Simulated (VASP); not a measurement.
# Cd16S15 (a cell with a defect) in VASP: single point with PBE

Aim: the single point of Cd16S15 (a cell with a defect) with PBE.

Program: VASP 6.6.1. These are calculated values, not measurements. Logs are shortened: lines on timing, memory, paths and dates and some standing lists are left out, and cuts for length are marked.

### 1 The cell of the first run

The cell holds a defect, 31 atoms: a = 8.328 Å, b = 8.328 Å, c = 13.535 Å, α = 90.00°, β = 90.00°, γ = 120.00°.

### 2 Single point, PBE

The input, INCAR:

```
PREC = Accurate
ENCUT = 400
EDIFF = 1E-6
ISMEAR = -1
SIGMA = 0.01
LREAL = Auto
LASPH = T
NELM = 120
ALGO = Normal
ISIF = 2
LWAVE = F
LCHARG = F
GGA = PE
NBANDS = 162
GGA_COMPAT = F
```

The input, KPOINTS:

```
regular mesh
0
Gamma
  1 1 1
```

The input, POSCAR:

```
Cd16S15
1.0
    8.3277842500     -0.0000000600      0.0000000000
   -4.1638920700      7.2120727400      0.0000000000
    0.0000000000      0.0000000000     13.5350132800
Cd S
16 15
Direct
    0.3129030682      0.2329513414      0.2417690277
    0.1771729511      0.3127701414      0.0318242761
    0.3269439367      0.1465173824      0.7431800614
    0.1475727891      0.3055070419      0.4932519726
    0.3765894650      0.7478005585      0.2199290786
    0.1697945710      0.8344067270     -0.0014691526
    0.3218398188      0.6437687454      0.7681607535
    0.1614860646      0.7938380846      0.4796629206
    0.8574842560      0.2268980237      0.2571553443
    0.6700884471      0.3323457939     -0.0014126325
    0.8447954270      0.1686655272      0.7543323223
    0.6426308413      0.3040768053      0.5014005424
    0.8406003859      0.6896301840      0.2509022289
    0.6850718542      0.8424922016     -0.0067485711
    0.8508961289      0.6595421625      0.7439075080
    0.6727151116      0.8158459090      0.5234240893
    0.3178040738      0.1378416518      0.4260040150
    0.1772288988      0.4847983564      0.3312228002
    0.3367286712      0.1638214232      0.9287376185
    0.1710034764      0.3264599644      0.6772203921
    0.1725850623      0.8841411117      0.1818960166
    0.3341540336      0.6491771768      0.9572763419
    0.1812692884      0.8124628276      0.6692769939
    0.7963551609      0.1223854888      0.4423429720
    0.6566638892      0.3553368264      0.1842358000
    0.8593254127      0.1835243625      0.9405884380
    0.6664732169      0.3225549885      0.6857631247
    0.8143438140      0.6473010211      0.4371615216
    0.7108693833      0.8923487428      0.1799417518
    0.8416999423      0.6661050469      0.9289382094
    0.6621793617      0.8215419136      0.7070252391
```

Potentials or basis: VASP PAW PBE potentials, release 64 (Cd, S).

Launch:

```sh
$ cat potpaw_PBE.64/Cd/POTCAR potpaw_PBE.64/S/POTCAR > POTCAR
$ mpirun -np 1 vasp_gam > vasp.out
```

OUTCAR:

```text
PREC = Accurate
   ENCUT = 400
   EDIFF = 1E-6
   ISMEAR = -1
   LREAL = Auto
   LASPH = T
   NELM = 120
   ISIF = 2
   GGA = PE

 ion  position               nearest neighbor table
   1  0.313  0.233  0.242-  17 2.62  25 2.63  21 2.66  18 3.08   2 3.25   9 3.77
   2  0.177  0.313  0.032-  26 2.62  19 2.63  22 2.63   1 3.25
   3  0.327  0.147  0.743-  19 2.51  27 2.57  20 2.58  23 2.61
   4  0.148  0.306  0.493-  20 2.50  18 2.59  17 2.60  24 2.63
   5  0.377  0.748  0.220-  29 2.48  18 2.49  21 2.52   6 3.70
   6  0.170  0.834  0.999-  21 2.51  30 2.55  19 2.56  22 2.58   5 3.70
   7  0.322  0.644  0.768-  22 2.56  31 2.59  20 2.60  23 2.60
   8  0.161  0.794  0.480-  23 2.57  28 2.58  17 2.59
   9  0.857  0.227  0.257-  25 2.59  24 2.62  29 2.64  18 2.64   1 3.77
  10  0.670  0.332  0.999-  25 2.53  26 2.57  19 2.58  30 2.59
  11  0.845  0.169  0.754-  26 2.52  27 2.57  20 2.57  31 2.59
  12  0.643  0.304  0.501-  27 2.50  24 2.55  17 2.56  28 2.62
  13  0.841  0.690  0.251-  28 2.54  25 2.58  21 2.58  29 2.60
  14  0.685  0.842  0.993-  29 2.55  30 2.56  26 2.56  22 2.58
  15  0.851  0.660  0.744-  30 2.51  27 2.56  31 2.58  23 2.59
  16  0.673  0.816  0.523-  24 2.48  31 2.49  28 2.53
  17  0.318  0.138  0.426-  12 2.56   8 2.59   4 2.60   1 2.62
  18  0.177  0.485  0.331-   5 2.49   4 2.59   9 2.64   1 3.08
  19  0.337  0.164  0.929-   3 2.51   6 2.56  10 2.58   2 2.63
  20  0.171  0.326  0.677-   4 2.50  11 2.57   3 2.58   7 2.60
  21  0.173  0.884  0.182-   6 2.51   5 2.52  13 2.58   1 2.66
  22  0.334  0.649  0.957-   7 2.56  14 2.58   6 2.58   2 2.63
  23  0.181  0.812  0.669-   8 2.57  15 2.59   7 2.60   3 2.61
  24  0.796  0.122  0.442-  16 2.48  12 2.55   9 2.62   4 2.63
  25  0.657  0.355  0.184-  10 2.53  13 2.58   9 2.59   1 2.63
  26  0.859  0.184  0.941-  11 2.52  14 2.56  10 2.57   2 2.62
  27  0.666  0.323  0.686-  12 2.50  15 2.56   3 2.57  11 2.57
  28  0.814  0.647  0.437-  16 2.53  13 2.54   8 2.58  12 2.62
  29  0.711  0.892  0.180-   5 2.48  14 2.55  13 2.60   9 2.64
  30  0.842  0.666  0.929-  15 2.51   6 2.55  14 2.56  10 2.59
  31  0.662  0.822  0.707-  16 2.49  15 2.58  11 2.59   7 2.59

  LATTYP: Found a hexagonal cell.
 ALAT       =     8.3277842500
 C/A-ratio  =     1.6252838539

  Lattice vectors:

 A1 = (   8.3277842500,  -0.0000000600,   0.0000000000)
 A2 = (  -4.1638920700,   7.2120727400,   0.0000000000)
 A3 = (   0.0000000000,   0.0000000000,  13.5350132800)

Analysis of symmetry for initial positions (statically):
=====================================================================
 Subroutine PRICEL returns:
 Original cell was already a primitive cell.

 Routine SETGRP: Setting up the symmetry group for a
 hexagonal supercell.

 Subroutine GETGRP returns: Found  1 space group operations
 (whereof  1 operations were pure point group operations)
 out of a pool of 24 trial point group operations.

The static configuration has the point symmetry C_1 .

Analysis of symmetry for dynamics (positions and initial velocities):
=====================================================================
 Subroutine PRICEL returns:
 Original cell was already a primitive cell.

 Routine SETGRP: Setting up the symmetry group for a
 hexagonal supercell.

 Subroutine GETGRP returns: Found  1 space group operations
 (whereof  1 operations were pure point group operations)
 out of a pool of 24 trial point group operations.

The dynamic configuration has the point symmetry C_1 .

 Subroutine INISYM returns: Found  1 space group operations
 (whereof  1 operations are pure point group operations),
 and found     1 'primitive' translations

----------------------------------------------------------------------------------------

                                     Primitive cell

  volume of cell :     812.9208

  direct lattice vectors                    reciprocal lattice vectors
     8.327784250 -0.000000060  0.000000000     0.120079961  0.069328196  0.000000000
    -4.163892070  7.212072740  0.000000000     0.000000001  0.138656395  0.000000000
     0.000000000  0.000000000 13.535013280     0.000000000  0.000000000  0.073882454

  length of vectors
     8.327784250  8.327784242 13.535013280     0.138656395  0.138656395  0.073882454

  position of ions in fractional coordinates (direct lattice)
     0.312903068  0.232951341  0.241769028
     0.177172951  0.312770141  0.031824276
     0.326943937  0.146517382  0.743180061
     0.147572789  0.305507042  0.493251973
     0.376589465  0.747800559  0.219929079
     0.169794571  0.834406727  0.998530847
[... 23 lines left out ...]
     0.841699942  0.666105047  0.928938209
     0.662179362  0.821541914  0.707025239

  ion indices of the primitive-cell ions
   primitive index   ion index
                 1           1
                 2           2
                 3           3
                 4           4
                 5           5
                 6           6
[... 23 lines left out ...]
                30          30
                31          31

----------------------------------------------------------------------------------------

 KPOINTS: regular mesh

Automatic generation of k-mesh.
 Grid dimensions read from file:
 generate k-points for:    1    1    1

 Generating k-lattice:

  Cartesian coordinates                     Fractional coordinates (reciprocal lattice)
     0.120079961  0.069328196  0.000000000     1.000000000  0.000000000  0.000000000
     0.000000001  0.138656395  0.000000000     0.000000000  1.000000000  0.000000000
     0.000000000  0.000000000  0.073882454     0.000000000  0.000000000  1.000000000

  Length of vectors
     0.138656395  0.138656395  0.073882454

  Shift w.r.t. Gamma in fractional coordinates (k-lattice)
     0.000000000  0.000000000  0.000000000

 Subroutine IBZKPT returns following result:
 ===========================================

 Found      1 irreducible k-points:

 Following reciprocal coordinates:
            Coordinates               Weight
  0.000000  0.000000  0.000000      1.000000
   k-points           NKPTS =      1   k-points in BZ     NKDIM =      1   number of bands    NBANDS=    162
   number of dos      NEDOS =    301   number of ions     NIONS =     31
   total plane-waves  NPLWV = 262440
   dimension x,y,z NGX =    54 NGY =   54 NGZ =   90
   dimension x,y,z NGXF=   108 NGYF=  108 NGZF=  180
   ions per type =              16  15
   NGX,Y,Z   is equivalent  to a cutoff of  10.78, 10.78, 11.05 a.u.
   NGXF,Y,Z  is equivalent  to a cutoff of  21.56, 21.56, 22.11 a.u.
 SYSTEM =  unknown system
   PREC   = accura    normal or accurate (medium, high low for compatibility)
   ISTART =      0    job   : 0-new  1-cont  2-samecut
   ICHARG =      2    charge: 1-file 2-atom 10-const
   ISPIN  =      1    spin polarized calculation?
   LNONCOLLINEAR =      F non collinear calculations
   LSORBIT =      F    spin-orbit coupling
   LASPH  =      T    aspherical Exc in radial PAW
   ENCUT  =  400.0 eV  29.40 Ry    5.42 a.u.  13.58 13.58 22.07*2*pi/ulx,y,z
   NELM   =    120;   NELMIN=  2; NELMDL= -5     # of ELM steps
   EDIFF  = 0.1E-05   stopping-criterion for ELM
   LREAL  =      T    real-space projection
   EDIFFG = 0.1E-04   stopping-criterion for IOM
   NSW    =      0    number of steps for IOM
   IBRION =     -1    ionic relax: 0-MD 1-quasi-New 2-CG
   NFREE  =      0    steps in history (QN), initial steepest desc. (CG)
   ISIF   =      2    stress and relaxation
   ISYM   =      2    0-nonsym 1-usesym 2-fastsym
   POTIM  = 0.5000    time-step for ionic-motion
   TEBEG  =    0.0;   TEEND  =   0.0 temperature during run
   PSTRESS=    0.0 pullay stress
   NELECT =     282.0000    total number of electrons
   NUPDOWN=      -1.0000    fix difference up-down
   EMIN   =  10.00;   EMAX   =-10.00  energy-range for DOS
   EFERMI =   0.00;   METHOD = LEGACY
   ISMEAR =    -1;   SIGMA  =   0.01  broadening in eV -4-tet -1-fermi 0-gaus
   EFERMI_NEDOS =   21; number of points for ismear=-14 and -15
   IALGO  =     38    algorithm
   IMIX   =      4    mixing-type and parameters
     AMIX     =   0.40;   BMIX     =  1.00
     AMIX_MAG =   1.60;   BMIX_MAG =  1.00
  volume/ion in A,a.u.               =      26.22       176.96
  Fermi-wavevector in a.u.,A,eV,Ry     =   1.150293  2.173738 18.002873  1.323174
  Thomas-Fermi vector in A             =   2.286958
   LORBIT       =      0    0 simple, 1 ext, 2 COOP (PROOUT), +10 PAW based schemes
   GGA     = PE    functional components
   LHFCALC =     F    Hartree Fock is set to
   AEXX    =    0.0000 exact exchange contribution
   IVDW    =     0    specifies the selected vdW correction
   LEPSILON=     F    determine dielectric tensor
   LRPA    =     F    only Hartree local field effects (RPA)
 non-spin polarized calculation
  energy-cutoff  :      400.00
  volume of cell :      812.92
 maximum number of plane-waves:      7370
 NGX is ok and might be reduce to    54

 number of electron     281.9999997 magnetization

 Free energy of the ion-electron system (eV)
  ---------------------------------------------------
  ext. energy  EPLUGINS =         0.00000000
  ---------------------------------------------------
  free energy    TOTEN  =       -85.89205073 eV

  energy without entropy =      -85.89205073  energy(sigma->0) =      -85.89205073

 E-fermi :   1.2702     XC(G=0):  -8.9247

 val. band max:        0.9967581753   @ k =   0.0000   0.0000   0.0000
 cond. band min:       2.6643031204   @ k =   0.0000   0.0000   0.0000
 fundamental gap:      1.6675449451
 Fermi energy:         1.2702155564

 k-point     1 :       0.0000    0.0000    0.0000
  band No.  band energies     occupation
      1     -11.1452      2.00000
      2     -10.9370      2.00000
      3     -10.8991      2.00000
      4     -10.7932      2.00000
      5     -10.7591      2.00000
      6     -10.7043      2.00000
[... 145 lines left out ...]
    152       4.5403      0.00000
    153       4.5598      0.00000
 [bands above 153 left out]

------------------------ aborting loop because EDIFF is reached ----------------------------------------

  FORCE on cell =-STRESS in cart. coord.  units (eV):
  Direction    XX          YY          ZZ          XY          YZ          ZX
  --------------------------------------------------------------------------------------
  -------------------------------------------------------------------------------------
  Total        7.4350813      9.7619789      1.0695561      1.2596769     -2.2714539      0.0578876
  in kB       14.6537256     19.2397842      2.1079772      2.4826843     -4.4767852      0.1140901
  external PRESSURE =      12.0004957 kB  Pullay stress =       0.0000000 kB

 VOLUME and BASIS-vectors are now :
 -----------------------------------------------------------------------------
  energy-cutoff  :      400.00
  volume of cell :      812.92
      direct lattice vectors                 reciprocal lattice vectors
     8.327784250 -0.000000060  0.000000000     0.120079961  0.069328196  0.000000000
    -4.163892070  7.212072740  0.000000000     0.000000001  0.138656395  0.000000000
     0.000000000  0.000000000 13.535013280     0.000000000  0.000000000  0.073882454

 POSITION                                       TOTAL-FORCE (eV/Angst)
 -----------------------------------------------------------------------------------
      1.63580      1.68006      3.27235        -0.028569      0.016282     -0.014977
      0.17312      2.25572      0.43074         0.002932     -0.003990      0.038953
      2.11264      1.05669     10.05895        -0.000344     -0.008641     -0.004899
     -0.04314      2.20334      6.67617         0.005333     -0.000843      0.007250
      0.02239      5.39319      2.97674        -0.000375     -0.000313     -0.000283
     -2.06037      6.01780     13.51513         0.006961     -0.005950     -0.004530
[... 23 lines left out ...]
      4.23591      4.80400     12.57319         0.000586     -0.003793      0.006454
      2.09367      5.92502      9.56960        -0.006569     -0.000557      0.011594
 -----------------------------------------------------------------------------------
    total drift:                                0.003274      0.001756      0.000649

  FREE ENERGIE OF THE ION-ELECTRON SYSTEM (eV)
  ---------------------------------------------------
  free  energy   TOTEN  =       -85.8920507333 eV

  energy  without entropy=      -85.8920507333  energy(sigma->0) =      -85.89205073
```

Wall time 3 min (1 thread of Intel Xeon 8481C, shared host); peak memory 0.55 GiB.

Results:

```yaml
Free_energy: -85.8921 eV
Pressure: 1.2 GPa
Largest_force: 0.039 eV/Å
Band_gap_on_the_k_mesh: 1.67 eV
```

Forces in eV/Å, atoms in the order of the input:
```
Cd  -0.029  0.016 -0.015
Cd   0.003 -0.004  0.039
Cd   0.000 -0.009 -0.005
Cd   0.005 -0.001  0.007
Cd   0.000  0.000  0.000
Cd   0.007 -0.006 -0.005
Cd  -0.005  0.000  0.010
Cd   0.025 -0.018 -0.019
Cd   0.006  0.006 -0.016
Cd   0.000 -0.004 -0.006
Cd  -0.002  0.002 -0.002
Cd  -0.003  0.003 -0.005
Cd  -0.002  0.001 -0.002
Cd  -0.004 -0.003 -0.006
Cd   0.008  0.003 -0.013
Cd  -0.013 -0.014  0.001
S    0.001 -0.003 -0.011
S   -0.006  0.015  0.007
S    0.000  0.005  0.000
S    0.002  0.009  0.005
S   -0.001  0.013  0.012
S    0.000 -0.005  0.004
S    0.007  0.001 -0.005
S   -0.004  0.001 -0.014
S   -0.001 -0.012  0.008
S    0.006  0.010  0.003
S    0.000  0.001  0.007
S   -0.006 -0.013  0.003
S    0.013  0.012  0.001
S    0.001 -0.004  0.006
S   -0.007 -0.001  0.012
```

Stress tensor (GPa, compression positive):
```
 1.47  0.25  0.01
 0.25  1.92 -0.45
 0.01 -0.45  0.21
```

Levels at points of the mesh, in eV from the valence-band top:
```tsv
k point	band 137	band 138	band 139	band 140	band 141	band 142	band 143	band 144	band 145	band 146
(0.00, 0.00, 0.00)	-0.38	-0.23	-0.06	-0.02	0.00	1.67	2.15	2.62	2.80	2.94
```

Caveat: the k points lie up to 0.87 Å⁻¹ apart, too coarse for converged energies, forces and pressures.
